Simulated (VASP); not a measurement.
Runs of VASP 6.6.1 on Pt. The structure is that of space group Im-3m (No. 229), or close to it. The cells are those of the table. This isn't the form of Pt at room conditions, which is fcc.

```csv
spin,cell,k mesh,gap on the mesh (eV),pressure (GPa)
off,"a = 2.704 Å, angles 109.5°, 1 atom",16 × 16 × 16,none,10.3
off,"a = 2.666 Å, angles 109.5°, 1 atom",16 × 16 × 16,none,(b)
"non-collinear, zero start, SOC","a = 2.741 Å, angles 109.5°, 1 atom",14 × 14 × 14,-,0.3
off,"a = 2.741 Å, angles 109.5°, 1 atom",16 × 16 × 16,none,-0.4
off,"a = 2.777 Å, angles 109.5°, 1 atom",16 × 16 × 16,none,(a)
```

Alike in all rows: task single point; level PBE; potentials or basis VASP PAW PBE potentials, release 64 (Pt); cutoff (eV) 500; smearing fermi-dirac 0.1 eV.

Problem. Estimate the missing entries.

Solution. (a) -8.7; (b) 24.2.

Caveats: spin-orbit coupling is left out, which moves the levels of the heavy elements (at least some runs); the cell stands under pressure (at least some runs); the cell stands under tension (at least some runs).

A k mesh can miss the band edges, and rows without SOC leave out spin-orbit coupling on Pt.

A gap of «none» marks levels without a gap at the run's occupations.

Wall time of the runs: PBE single point (4 runs), 6.8 to 38 s each; PBE single point with spin-orbit coupling, 69 s. They ran on one MPI rank of Intel Xeon 8481C. Launch command of the longest: `mpirun -np 1 vasp_ncl > vasp.out`. Each time covers all that its run computed. The hosts were shared with other jobs, which can slow a run.
